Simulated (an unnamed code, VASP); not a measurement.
# One calculation of Si4O, two programs

```
Si O
1.0
     3.83334    0.00000    0.00000
     0.00000    3.83334    0.00000
     0.00000    0.00000   21.10348
Si O
4 1
Direct
  0.00000 0.50000 0.18954
  0.00000 0.00000 0.25376
  0.50000 0.00000 0.32071
  0.50000 0.50000 0.38399
  0.00000 0.00000 0.48824
```

Alike in both runs: task single point; functional PBE; dispersion D3(BJ); k mesh 7 × 7 × 1; occupations gaussian, width 0.05 eV; collinear spin.

```csv
,VASP,unnamed code
version,VASP 6.6.1,unnamed code
potentials or method,"VASP PAW PBE potentials, release 64 (Si, O)","scalar-relativistic, plane waves, PAW"
plane-wave cutoff (eV),520,420
valence electrons in the cell,22,22
```

```tsv
	VASP	unnamed code	unnamed code less VASP
gap on the k mesh at the Fermi level (eV)	none	none	-
rms of the force components (eV/Å)	0.236	0.202	-0.0332
net moment per atom (μB)	0.38	0.39	+0.015
size of the moment on the site where the two differ most (μB)	1.39	1.73	+0.343
```

Site moments also hang on the region over which each program counts them. Atom by atom the forces differ by 0.034 eV/Å (rms over components). A gap of «none» marks a metal or a gap that the smearing closes. The unnamed code's warnings: spin hold released, xc potential rough in thin density.

Time and hardware:

- unnamed code: 122 s of wall time on 1 thread of an Arm Neoverse N1, started by `dft run input.yaml --threads 1 --pin off --max-ram 3072MiB --backend cpu --events-out ev --progress --plain --runs-dir out`.

Each time is that of a single run on a host shared with other jobs, which can slow it. A time includes anything else that the run computed. The unnamed code was a development build. These times show the scale of the cost.
